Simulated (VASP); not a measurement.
A run of VASP 6.6.1:

Contents of POSCAR:

```
SiGe
1.0
    1.9620006346      1.1327615945      6.4003360102
   -1.9620006346      1.1327615945      6.4003360102
    0.0000000000     -2.2655231891      6.4003360102
Si Ge
2 2
Direct
    0.4594349929      0.4504421314      0.4146617729
    0.5664486954      0.5546026238      0.5676418966
    0.9292671991      0.9293890135      0.9494713563
    0.0607239982      0.0686602851      0.0573715368
```

Contents of INCAR.step1:

```
SYSTEM = SiGe
PREC     = Accurate       ! precision mode
ENCUT    = 520            ! plane-wave cutoff, eV
ISMEAR   = -1             ! smearing method
SIGMA    = 0.026          ! smearing width, eV
LREAL    = .FALSE.        ! projectors in reciprocal space
LASPH    = .TRUE.         ! aspherical terms in the spheres
NELM     = 80             ! most SCF steps
NBANDS   = 26             ! bands
GGA      = PE             ! functional
ALGO     = Normal         ! electronic algorithm
EDIFF    = 1E-4           ! SCF threshold, eV
LWAVE    = .TRUE.         ! write WAVECAR
LCHARG   = .FALSE.        ! write CHGCAR
```

Contents of INCAR.step2:

```
SYSTEM = SiGe
PREC     = Accurate       ! precision mode
ENCUT    = 520            ! plane-wave cutoff, eV
EDIFF    = 1E-6           ! SCF threshold, eV
ISMEAR   = -1             ! smearing method
SIGMA    = 0.026          ! smearing width, eV
LREAL    = .FALSE.        ! projectors in reciprocal space
LASPH    = .TRUE.         ! aspherical terms in the spheres
NELM     = 80             ! most SCF steps
ALGO     = Normal         ! electronic algorithm
ISIF     = 2              ! what is computed and relaxed
LWAVE    = .FALSE.        ! write WAVECAR
LCHARG   = .FALSE.        ! write CHGCAR
METAGGA  = R2SCAN         ! meta-GGA
LMIXTAU  = .TRUE.       
NBANDS   = 26             ! bands
ISTART   = 1
```

KPOINTS

```
Automatic mesh
0
G
  4 4 4
  0 0 0
```

Potentials or basis: VASP PAW PBE potentials, release 64 (Si, Ge_d).

The run is started by

```sh
$ cat potpaw_PBE.64/Si/POTCAR potpaw_PBE.64/Ge_d/POTCAR > POTCAR
$ cp INCAR.step1 INCAR
$ mpirun -np 1 vasp_std > vasp.out
$ cp INCAR.step2 INCAR
$ mpirun -np 1 vasp_std > vasp.out
```

Hardware: 1 thread of Intel(R) Xeon(R) Platinum 8559C (Emerald Rapids), with other jobs on the host.

Task: Estimate the wall time of this run.

Result: Wall time 7.1 min on 1 thread of Intel(R) Xeon(R) Platinum 8559C (Emerald Rapids), with other jobs on the host, peak memory 0.39 GiB. Counts: k points 36.
